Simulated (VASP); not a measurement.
# O in VASP: further runs

Runs on O. Level: PBE. Tasks: electric field gradients.

All numbers are computed with VASP 6.6.1; they aren't measurements. Logs are shortened: lines on timing, memory, paths and dates and some standing lists are left out, and cuts for length are marked.

### Step 1. The cell of the first run

It takes space group Imma (No. 74, orthorhombic). The conventional cell has a = 3.114 Å, b = 3.114 Å, c = 4.404 Å, α = 90.00°, β = 90.00°, γ = 90.00°. O (site symmetry mm2) has 4 O at 1.88 to 1.94 Å within 2.5 Å.

### Step 2. Electric field gradients, PBE (atom 1 (O) moved by [0.0, 0.0, 0.05] A)

INCAR

```
SYSTEM = O
PREC = Accurate ; ENCUT = 520
EDIFF = 1E-8 ; ISMEAR = -1
SIGMA = 0.03 ; LREAL = .FALSE.
LASPH = .TRUE. ; NELM = 120
ALGO = Normal ; ISIF = 2
LWAVE = .FALSE. ; LCHARG = .FALSE.
GGA = PE ; LEFG = .TRUE.
NBANDS = 13 ; GGA_COMPAT = .FALSE.
```

KPOINTS

```
Automatic mesh
0
G
  13 13 13
  0 0 0
```

POSCAR

```
O
1.0
    0.0000000000      2.2019497204      2.2019497204
    2.2019497204      0.0000000000      2.2019497204
    2.2019497204      2.2019497204      0.0000000000
O
2
Direct
    0.0113535744      0.0113535744     -0.0113535744
    0.2500000000      0.2500000000      0.2500000000
```

Potentials or basis: VASP PAW PBE potentials, release 64 (O).

Command:

```bash
cat potpaw_PBE.64/O/POTCAR > POTCAR
mpirun -np 1 vasp_std > vasp.out
```

OUTCAR:

```text
SYSTEM = O
   PREC = Accurate
   ENCUT = 520
   EDIFF = 1E-8
   ISMEAR = -1
   LREAL = .FALSE.
   LASPH = .TRUE.
   NELM = 120
   ISIF = 2
   GGA = PE

 ion  position               nearest neighbor table
   1  0.011  0.011  0.989-   2 1.88   2 1.88   2 1.94   2 1.94
   2  0.250  0.250  0.250-   1 1.88   1 1.88   1 1.94   1 1.94

  LATTYP: Found a face centered cubic cell.
 ALAT       =     4.4038994408

  Lattice vectors:

 A1 = (   0.0000000000,   2.2019497204,   2.2019497204)
 A2 = (   2.2019497204,   0.0000000000,   2.2019497204)
 A3 = (   2.2019497204,   2.2019497204,   0.0000000000)

Analysis of symmetry for initial positions (statically):
=====================================================================
 Subroutine PRICEL returns:
 Original cell was already a primitive cell.

 Routine SETGRP: Setting up the symmetry group for a
 face centered cubic supercell.

 Subroutine GETGRP returns: Found  8 space group operations
 (whereof  4 operations were pure point group operations)
 out of a pool of 48 trial point group operations.

The static configuration has the point symmetry C_2v.
 The point group associated with its full space group is D_2h.

Analysis of symmetry for dynamics (positions and initial velocities):
=====================================================================
 Subroutine PRICEL returns:
 Original cell was already a primitive cell.

 Routine SETGRP: Setting up the symmetry group for a
 face centered cubic supercell.

 Subroutine GETGRP returns: Found  8 space group operations
 (whereof  4 operations were pure point group operations)
 out of a pool of 48 trial point group operations.

The dynamic configuration has the point symmetry C_2v.
 The point group associated with its full space group is D_2h.

 Subroutine INISYM returns: Found  8 space group operations
 (whereof  4 operations are pure point group operations),
 and found     1 'primitive' translations

----------------------------------------------------------------------------------------

                                     Primitive cell

  volume of cell :      21.3527

  direct lattice vectors                    reciprocal lattice vectors
     0.000000000  2.201949720  2.201949720    -0.227071488  0.227071488  0.227071488
     2.201949720  0.000000000  2.201949720     0.227071488 -0.227071488  0.227071488
     2.201949720  2.201949720  0.000000000     0.227071488  0.227071488 -0.227071488

  length of vectors
     3.114027158  3.114027158  3.114027158     0.393299355  0.393299355  0.393299355

  position of ions in fractional coordinates (direct lattice)
     0.011353574  0.011353574  0.988646426
     0.250000000  0.250000000  0.250000000

  ion indices of the primitive-cell ions
   primitive index   ion index
                 1           1
                 2           2

----------------------------------------------------------------------------------------

 KPOINTS: Automatic mesh

Automatic generation of k-mesh.
 Grid dimensions read from file:
 generate k-points for:   13   13   13

 Generating k-lattice:

  Cartesian coordinates                     Fractional coordinates (reciprocal lattice)
    -0.017467038  0.017467038  0.017467038     0.076923077  0.000000000  0.000000000
     0.017467038 -0.017467038  0.017467038     0.000000000  0.076923077  0.000000000
     0.017467038  0.017467038 -0.017467038     0.000000000  0.000000000  0.076923077

  Length of vectors
     0.030253797  0.030253797  0.030253797

  Shift w.r.t. Gamma in fractional coordinates (k-lattice)
     0.000000000  0.000000000  0.000000000

 Subroutine IBZKPT returns following result:
 ===========================================

 Found    343 irreducible k-points:

 Following reciprocal coordinates:
            Coordinates               Weight
  0.000000  0.000000  0.000000      1.000000
  0.076923  0.000000  0.000000      4.000000
  0.000000  0.000000  0.076923      4.000000
  0.153846  0.000000  0.000000      4.000000
  0.000000  0.000000  0.153846      4.000000
  0.230769  0.000000  0.000000      4.000000
[... 16 lines left out ...]
  0.076923  0.076923 -0.153846      4.000000
  0.307692  0.076923  0.000000      4.000000
 [... further k-points ...]
   k-points           NKPTS =    343   k-points in BZ     NKDIM =    343   number of bands    NBANDS=     13
   number of dos      NEDOS =    301   number of ions     NIONS =      2
   total plane-waves  NPLWV =  13824
   dimension x,y,z NGX =    24 NGY =   24 NGZ =   24
   dimension x,y,z NGXF=    48 NGYF=   48 NGZF=   48
   ions per type =               2
   NGX,Y,Z   is equivalent  to a cutoff of  12.81, 12.81, 12.81 a.u.
   NGXF,Y,Z  is equivalent  to a cutoff of  25.63, 25.63, 25.63 a.u.
 SYSTEM =  O
   PREC   = accura    normal or accurate (medium, high low for compatibility)
   ISTART =      0    job   : 0-new  1-cont  2-samecut
   ICHARG =      2    charge: 1-file 2-atom 10-const
   ISPIN  =      1    spin polarized calculation?
   LNONCOLLINEAR =      F non collinear calculations
   LSORBIT =      F    spin-orbit coupling
   LASPH  =      T    aspherical Exc in radial PAW
   ENCUT  =  520.0 eV  38.22 Ry    6.18 a.u.   5.79  5.79  5.79*2*pi/ulx,y,z
   NELM   =    120;   NELMIN=  2; NELMDL= -5     # of ELM steps
   EDIFF  = 0.1E-07   stopping-criterion for ELM
   LREAL  =      F    real-space projection
   EDIFFG = 0.1E-06   stopping-criterion for IOM
   NSW    =      0    number of steps for IOM
   IBRION =     -1    ionic relax: 0-MD 1-quasi-New 2-CG
   NFREE  =      0    steps in history (QN), initial steepest desc. (CG)
   ISIF   =      2    stress and relaxation
   ISYM   =      2    0-nonsym 1-usesym 2-fastsym
   POTIM  = 0.5000    time-step for ionic-motion
   TEBEG  =    0.0;   TEEND  =   0.0 temperature during run
   PSTRESS=    0.0 pullay stress
   NELECT =      12.0000    total number of electrons
   NUPDOWN=      -1.0000    fix difference up-down
   EMIN   =  10.00;   EMAX   =-10.00  energy-range for DOS
   EFERMI =   0.00;   METHOD = LEGACY
   ISMEAR =    -1;   SIGMA  =   0.03  broadening in eV -4-tet -1-fermi 0-gaus
   EFERMI_NEDOS =   21; number of points for ismear=-14 and -15
   IALGO  =     38    algorithm
   IMIX   =      4    mixing-type and parameters
     AMIX     =   0.40;   BMIX     =  1.00
     AMIX_MAG =   1.60;   BMIX_MAG =  1.00
  volume/ion in A,a.u.               =      10.68        72.05
  Fermi-wavevector in a.u.,A,eV,Ry     =   1.350987  2.552995 24.832891  1.825166
  Thomas-Fermi vector in A             =   2.478446
   LORBIT       =      0    0 simple, 1 ext, 2 COOP (PROOUT), +10 PAW based schemes
   GGA     = PE    functional components
   LHFCALC =     F    Hartree Fock is set to
   AEXX    =    0.0000 exact exchange contribution
   IVDW    =     0    specifies the selected vdW correction
   LEPSILON=     F    determine dielectric tensor
   LRPA    =     F    only Hartree local field effects (RPA)
 non-spin polarized calculation
  energy-cutoff  :      520.00
  volume of cell :       21.35
 maximum number of plane-waves:       589
   NGX = 11   NGY = 11   NGZ = 11

 number of electron      11.9999999 magnetization

 Free energy of the ion-electron system (eV)
  ---------------------------------------------------
  ext. energy  EPLUGINS =         0.00000000
  ---------------------------------------------------
  free energy    TOTEN  =        -6.22176876 eV

  energy without entropy =       -6.21768575  energy(sigma->0) =       -6.21972726

 E-fermi :   0.3938     XC(G=0):  -9.9422

 val. band max:        0.3931917550   @ k =   0.0769   0.4615   0.1538
 cond. band min:       0.3993551940   @ k =   0.0769   0.0000  -0.3077
 fundamental gap:      0.0061634390
 Fermi energy:         0.3937725814

 k-point     1 :       0.0000    0.0000    0.0000
  band No.  band energies     occupation
      1     -20.9944      2.00000
      2     -13.1968      2.00000
      3      -3.7298      2.00000
      4      -3.3209      2.00000
      5      -2.9561      2.00000
      6      -0.4862      2.00000
      7      -0.2367      2.00000
      8       0.0607      1.99997
      9      10.2868      0.00000
     10      23.7877      0.00000
     11      24.1082      0.00000
     12      24.4123      0.00000
     13      24.5463      0.00000
[... 354 lines left out ...]
  band No.  band energies     occupation
      1     -20.1273      2.00000
      2     -14.6205      2.00000
      3      -4.4468      2.00000
      4      -4.2969      2.00000
      5      -3.3827      2.00000
      6       0.0499      1.99998
      7       0.7885      0.00000
      8       0.9065      0.00000
      9      12.3291      0.00000
     10      18.3992      0.00000
     11      21.3816      0.00000
     12      21.6355      0.00000
     13      27.4396      0.00000

 [... further k-points ...]

------------------------ aborting loop because EDIFF is reached ----------------------------------------

  FORCE on cell =-STRESS in cart. coord.  units (eV):
  Direction    XX          YY          ZZ          XY          YZ          ZX
  --------------------------------------------------------------------------------------
  -------------------------------------------------------------------------------------
  Total       -0.0819692     -0.0819692     -0.0172131     -1.1244789      0.0000000      0.0000000
  in kB       -6.1504816     -6.1504816     -1.2915718    -84.3742082      0.0000000      0.0000000
  external PRESSURE =      -4.5308450 kB  Pullay stress =       0.0000000 kB

 VOLUME and BASIS-vectors are now :
 -----------------------------------------------------------------------------
  energy-cutoff  :      520.00
  volume of cell :       21.35
      direct lattice vectors                 reciprocal lattice vectors
     0.000000000  2.201949720  2.201949720    -0.227071488  0.227071488  0.227071488
     2.201949720  0.000000000  2.201949720     0.227071488 -0.227071488  0.227071488
     2.201949720  2.201949720  0.000000000     0.227071488  0.227071488 -0.227071488

 POSITION                                       TOTAL-FORCE (eV/Angst)
 -----------------------------------------------------------------------------------
      2.20195      2.20195      0.05000        -0.000000     -0.000000      1.180986
      1.10097      1.10097      1.10097         0.000000      0.000000     -1.180986
 -----------------------------------------------------------------------------------
    total drift:                                0.000000      0.000000      0.000006

  FREE ENERGIE OF THE ION-ELECTRON SYSTEM (eV)
  ---------------------------------------------------
  free  energy   TOTEN  =        -6.2217687645 eV

  energy  without entropy=       -6.2176857533  energy(sigma->0) =       -6.21972726

 Electric field gradients (V/A^2)
---------------------------------------------------------------------
 ion       V_xx      V_yy      V_zz      V_xy      V_xz      V_yz
---------------------------------------------------------------------
   1       1.188     1.188    -2.377    45.210     0.002     0.002
   2       1.188     1.188    -2.377    45.207    -0.000    -0.000
---------------------------------------------------------------------

 Electric field gradients after diagonalization (V/A^2)
 (convention: |V_zz| > |V_xx| > |V_yy|)
----------------------------------------------------------------------
 ion       V_xx      V_yy      V_zz     asymmetry (V_yy - V_xx)/ V_zz
----------------------------------------------------------------------
   1     -44.022    -2.377    46.398       0.898
   2     -44.019    -2.377    46.396       0.898
----------------------------------------------------------------------

           NMR quadrupolar parameters

 Cq : quadrupolar parameter    Cq=e*Q*V_zz/h
 eta: asymmetry parameters     (V_yy - V_xx)/ V_zz
 Q  : nuclear electric quadrupole moment in mb (millibarn)
----------------------------------------------------------------------
 ion       Cq(MHz)       eta       Q (mb)
----------------------------------------------------------------------
   1       0.112       0.898       1.000
   2       0.112       0.898       1.000
----------------------------------------------------------------------
```

It took 59 s on 1 thread of Intel Xeon 8481C, shared host; peak memory 0.19 GiB.

What came out:

```yaml
Free_energy: -6.2218 eV
Pressure: -0.5 GPa
Largest_force: 1.181 eV/Å
Band_gap_on_the_k_mesh: zero (bands 6 and 7 overlap by 0.99 eV)
Largest_electric_field_gradient_by_atom: O +46.4 V/Å²
```

Forces in eV/Å, atoms in the order of the input:
```
O    0.000  0.000  1.181
O    0.000  0.000 -1.181
```

Levels at points of the mesh, in eV from the Fermi level:
```
           k point  band 3  band 4  band 5  band 6  band 7  band 8  band 9  band 10
(0.00, 0.00, 0.00)   -4.12   -3.71   -3.35   -0.88   -0.63   -0.33    9.89    23.39
```

Electric field gradients, principal values (V/Å²):
```csv
atom,least,middle,greatest (by size)
1 O,-2.377,-44.022,46.398
2 O,-2.377,-44.019,46.396
```

Caveat: the cell differs from its parent crystal (atom 1 (O) moved by [0.0, 0.0, 0.05] A); without QUAD_EFG the Cq values of the log hold for a quadrupole moment of 1 mb, not for the nuclei; forces of over 1 eV/Å act on the atoms, so gaps and moduli don't describe the material at rest.

### Step 3. Electric field gradients, PBE (x and y stretched by -2 %, z held)

INCAR is that of step 2.

KPOINTS

```
regular mesh
0
G
  13 13 13
  0 0 0
```

POSCAR

```
O
1.0
    0.0000000000      2.1579107260      2.2019497204
    2.1579107260      0.0000000000      2.2019497204
    2.1579107260      2.1579107260      0.0000000000
O
2
Direct
    0.0000000000      0.0000000000      0.0000000000
    0.2500000000      0.2500000000      0.2500000000
```

Potentials or basis: VASP PAW PBE potentials, release 64 (O).

Command:

```bash
cat potpaw_PBE.64/O/POTCAR > POTCAR
mpirun -np 1 vasp_std > vasp.out
```

OUTCAR:

```text
SYSTEM = O
   PREC = Accurate
   ENCUT = 520
   EDIFF = 1E-8
   ISMEAR = -1
   LREAL = .FALSE.
   LASPH = .TRUE.
   NELM = 120
   ISIF = 2
   GGA = PE

 ion  position               nearest neighbor table
   1  0.000  0.000  0.000-   2 1.88   2 1.88   2 1.88   2 1.88
   2  0.250  0.250  0.250-   1 1.88   1 1.88   1 1.88   1 1.88

  LATTYP: Found a body centered tetragonal cell.
 ALAT       =     3.0517466151
 C/A-ratio  =     1.4430750636

  Lattice vectors:

 A1 = (  -2.1579107260,   0.0000000000,   2.2019497204)
 A2 = (   2.1579107260,   0.0000000000,   2.2019497204)
 A3 = (   0.0000000000,   2.1579107260,  -2.2019497204)

[... 596 lines left out ...]
  free  energy   TOTEN  =        -6.1784082834 eV

  energy  without entropy=       -6.1744712807  energy(sigma->0) =       -6.17643978

 Electric field gradients (V/A^2)
---------------------------------------------------------------------
 ion       V_xx      V_yy      V_zz      V_xy      V_xz      V_yz
---------------------------------------------------------------------
   1      -4.316    -4.316     8.632    -0.002    -0.001    -0.001
   2      -4.316    -4.316     8.632    -0.002    -0.001    -0.001
---------------------------------------------------------------------

 Electric field gradients after diagonalization (V/A^2)
 (convention: |V_zz| > |V_xx| > |V_yy|)
----------------------------------------------------------------------
 ion       V_xx      V_yy      V_zz     asymmetry (V_yy - V_xx)/ V_zz
----------------------------------------------------------------------
   1      -4.318    -4.314     8.632       0.000
   2      -4.318    -4.314     8.632       0.000
----------------------------------------------------------------------

           NMR quadrupolar parameters

 Cq : quadrupolar parameter    Cq=e*Q*V_zz/h
 eta: asymmetry parameters     (V_yy - V_xx)/ V_zz
 Q  : nuclear electric quadrupole moment in mb (millibarn)
----------------------------------------------------------------------
 ion       Cq(MHz)       eta       Q (mb)
----------------------------------------------------------------------
   1       0.021       0.000       1.000
   2       0.021       0.000       1.000
----------------------------------------------------------------------
```

Wall time 26 s (1 thread of Intel Xeon 8481C, shared host); peak memory 0.16 GiB.

Results:

```yaml
Free_energy: -6.1784 eV
Pressure: 5.1 GPa
Band_gap_on_the_k_mesh: zero (bands 6 and 7 overlap by 1.13 eV)
Largest_electric_field_gradient_by_atom: O +8.6 V/Å²
```

Stress tensor (GPa, compression positive):
```
4.72 0.00 0.00
0.00 4.72 0.00
0.00 0.00 5.91
```

Electric field gradients, principal values (V/Å²):
```tsv
atom	least	middle	greatest (by size)
1 O	-4.314	-4.318	8.632
2 O	-4.314	-4.318	8.632
```

Caveat: the cell differs from its parent crystal (x and y stretched by -2 %, z held); the cell stands under pressure; without QUAD_EFG the Cq values of the log hold for a quadrupole moment of 1 mb, not for the nuclei.

The gap in the log of VASP goes by the Fermi energy; the results here count the filled bands.